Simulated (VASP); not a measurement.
Write the native input for VASP 6.6.1 that does the following.

```
Task                   : single point
Functional             : PBE
Potentials or basis    : VASP PAW PBE potentials, release 64 (Er)
Cutoff                 : 600 eV
k mesh                 : 5 × 5 × 3
Occupations            : fermi-dirac, width 0.1 eV
Spin                   : collinear spin, antiferromagnetic start
Starting moments       : [2.556, -2.556] μB
Dipole correction      : no
Further INCAR settings : ALGO = Normal; EDIFF = 1e-06; NBANDS = 33
```

The structure of Er lies in POSCAR:

```
Er
1.0
    3.6758527184      0.0000000000      0.0000000000
   -1.8379263592      3.1833818347      0.0000000000
    0.0000000000      0.0000000000      5.8878121029
Er
2
Direct
    0.3333333333      0.6666666667      0.2500000000
    0.6666666667      0.3333333333      0.7500000000
```

One way to write it, as run:

INCAR

```
ALGO = Normal
EDIFF = 1E-6
ENCUT = 600
GGA = PE
GGA_COMPAT = False
ISIF = 2
ISMEAR = -1
ISPIN = 2
LASPH = True
LCHARG = True
LELF = True
LMAXMIX = 6
LORBIT = 11
LREAL = False
LVHAR = True
LWAVE = False
MAGMOM = 2.556 -2.556
NBANDS = 33
NELM = 200
PREC = Accurate
SIGMA = 0.1
```

KPOINTS

```
k-points
0
Gamma
  5 5 3
```

Potentials or basis: VASP PAW PBE potentials, release 64 (Er).

Command:

```console
$ cat potpaw_PBE.64/Er/POTCAR > POTCAR
$ mpirun -np 1 vasp_std > vasp.out
```

It gave:

* Pressure: -0.5 GPa
* Band gap on the k mesh: zero (filled and empty bands overlap)
* Net moment: 0.00 μB per cell
* Site moments: Er +2.36, -2.36 μB
* Valence electrons inside the program's atomic spheres: Er 19.64

Caveat: the k points lie up to 0.39 Å⁻¹ apart; the magnetic or orbital state may not be the lowest; the antiferromagnetic order is the one typed at the start, and another may lie lower; spin-orbit coupling is left out, which moves the levels of the heavy elements; semilocal functionals describe open f shells poorly, which spoils levels, moments and volumes.

It took 13 min on 1 thread of Intel Xeon 8481C, with other jobs on the host, peak memory 0.26 GiB.
